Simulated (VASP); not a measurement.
Wanted: the native input for a VASP 6.6.1 run.

| Item | Value |
| --- | --- |
| Task | electric field gradients |
| Functional | PBE |
| Potentials or basis | VASP PAW PBE potentials, release 64 (Mg, Zn, O) |
| Cutoff | 520 eV |
| k mesh | 3 × 2 × 2 |
| Occupations | fermi-dirac, width 0.01 eV |
| Spin | no spin polarisation |
| Dipole correction | no |
| Further INCAR settings | LREAL = Auto; ALGO = Normal; EDIFF = 1e-08; NBANDS = 241 |

The structure of MgZn23O24 (a cell with a defect) lies in POSCAR:

```
MgZn23O24
1.0
    6.4986160000      0.0000000000      0.0000000000
   -4.8739620000      8.4419498181      0.0000000000
    0.0000000000      0.0000000000     10.4114180000
Mg Zn O
1 23 24
Direct
    0.1666666666      0.2222222222      0.2500000000
    0.1666666666      0.2222222222      0.7500000000
    0.1666666666      0.5555555556      0.2500000000
    0.1666666666      0.5555555556      0.7500000000
    0.1666666666      0.8888888889      0.2500000000
    0.1666666666      0.8888888889      0.7500000000
    0.6666666666      0.2222222222      0.2500000000
    0.6666666666      0.2222222222      0.7500000000
    0.6666666666      0.5555555556      0.2500000000
    0.6666666666      0.5555555556      0.7500000000
    0.6666666666      0.8888888889      0.2500000000
    0.6666666666      0.8888888889      0.7500000000
    0.3333333334      0.1111111111      0.0000000000
    0.3333333334      0.1111111111      0.5000000000
    0.3333333334      0.4444444444      0.0000000000
    0.3333333334      0.4444444444      0.5000000000
    0.3333333334      0.7777777778      0.0000000000
    0.3333333334      0.7777777778      0.5000000000
    0.8333333334      0.1111111111      0.0000000000
    0.8333333334      0.1111111111      0.5000000000
    0.8333333334      0.4444444444      0.0000000000
    0.8333333334      0.4444444444      0.5000000000
    0.8333333334      0.7777777778      0.0000000000
    0.8333333334      0.7777777778      0.5000000000
    0.3333333334      0.1111111111      0.1895050000
    0.3333333334      0.1111111111      0.6895050000
    0.3333333334      0.4444444444      0.1895050000
    0.3333333334      0.4444444444      0.6895050000
    0.3333333334      0.7777777778      0.1895050000
    0.3333333334      0.7777777778      0.6895050000
    0.8333333334      0.1111111111      0.1895050000
    0.8333333334      0.1111111111      0.6895050000
    0.8333333334      0.4444444444      0.1895050000
    0.8333333334      0.4444444444      0.6895050000
    0.8333333334      0.7777777778      0.1895050000
    0.8333333334      0.7777777778      0.6895050000
    0.1666666666      0.2222222222      0.4395050000
    0.1666666666      0.2222222222      0.9395050000
    0.1666666666      0.5555555556      0.4395050000
    0.1666666666      0.5555555556      0.9395050000
    0.1666666666      0.8888888889      0.4395050000
    0.1666666666      0.8888888889      0.9395050000
    0.6666666666      0.2222222222      0.4395050000
    0.6666666666      0.2222222222      0.9395050000
    0.6666666666      0.5555555556      0.4395050000
    0.6666666666      0.5555555556      0.9395050000
    0.6666666666      0.8888888889      0.4395050000
    0.6666666666      0.8888888889      0.9395050000
```

These files were run (other wordings do the same):

INCAR

```
ALGO = Normal ; EDIFF = 1E-8
ENCUT = 520 ; GGA = PE
ISIF = 2 ; ISMEAR = -1
LASPH = True ; LCHARG = False
LEFG = True ; LREAL = Auto
LUSENCCL = False ; LWAVE = False
NBANDS = 241 ; NELM = 100
PREC = Accurate ; SIGMA = 0.01
```

KPOINTS

```
k-points
0
Gamma
  3 2 2
```

Potentials or basis: VASP PAW PBE potentials, release 64 (Mg, Zn, O).

The run is started by

```console
$ cat potpaw_PBE.64/Mg/POTCAR potpaw_PBE.64/Zn/POTCAR potpaw_PBE.64/O/POTCAR > POTCAR
$ mpirun -np 1 vasp_std > vasp.out
```

Results of the run:

The pressure is 5.8 GPa and the largest force is 0.306 eV/Å. The band gap on the k mesh is 0.88 eV and the largest electric field gradient by atom is Mg +0.6; Zn +1.5, +1.4, +0.9, +1.7, +0.8, +1.3, +0.3, -0.9, +0.4, -1.0, +1.1, +1.0 (each value once); O -36.2, -1.9, -35.9, +1.2, -1.7, -2.0, -1.6, -1.4, -38.0, -0.8, -1.8, -2.1 (each value once) V/Å².

Caveat: without QUAD_EFG the Cq values of the log hold for a quadrupole moment of 1 mb, not for the nuclei.

Wall time 9.1 min on 1 × NVIDIA H100 80GB with 1 thread of AMD EPYC 7R13 Processor (Zen 3), with other jobs on the host, peak memory 1.9 GiB.
